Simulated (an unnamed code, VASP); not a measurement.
## Ga3IrRu: VASP beside the unnamed code

```
Ga Ru Ir
1.0
     4.42055    0.00000    0.00000
     0.00000    4.42055    0.00000
     0.00000    0.00000    4.42055
Ga Ru Ir
3 1 1
Cartesian
  2.2103 0.0000 0.0000
  0.0000 2.2103 0.0000
  0.0000 0.0000 2.2103
  2.2103 2.2103 2.2103
  0.0000 0.0000 0.0000
```

Change from the starting cell: species swapped into the Gd3GaC type (Pm-3m, No. 221).

Alike in both runs: task relaxation of cell and atoms; functional PBE; k mesh 4 × 4 × 4; occupations gaussian, width 0.1 eV; no spin polarisation.

|  | VASP | unnamed code |
| --- | --- | --- |
| version | VASP 6.6.1 | unnamed code |
| potentials or method | VASP PAW PBE potentials, release 64 (Ga_d, Ru_pv, Ir), cutoff 600 eV | scalar-relativistic, plane waves, PAW |
| valence electrons in the cell | 62 | 72 |

|  | VASP | unnamed code | unnamed code less VASP |
| --- | --- | --- | --- |
| gap on the k mesh at the Fermi level, each at its own relaxed structure (eV) | none | none | - |
| relaxed volume (Å³/atom) | 20.55 | 20.46 | -0.090 |
| relaxed length of the cell vector where the two differ most in proportion (Å) | 4.684 | 4.677 | -0.0069 |

A gap of «none» marks a metal or a gap that the smearing closes. VASP's potentials hold 62 valence electrons a cell and the unnamed code's 72, so a difference there can come from the potentials and not from the codes.

Neither program's run includes spin-orbit coupling. Noted on VASP's run: the volume moved by over 15 %.

Time and hardware:

- unnamed code: 16 s of wall time on 1 thread of an Arm Neoverse V1, started by `dft run input.yaml --threads 1 --pin off --max-ram 2560MiB --backend cpu --events-out ev --progress --plain --runs-dir out`.

Each run was timed once on a shared host, so it is rough. The unnamed code's time covers its whole relaxation, of 5 steps. The unnamed code was a development build.
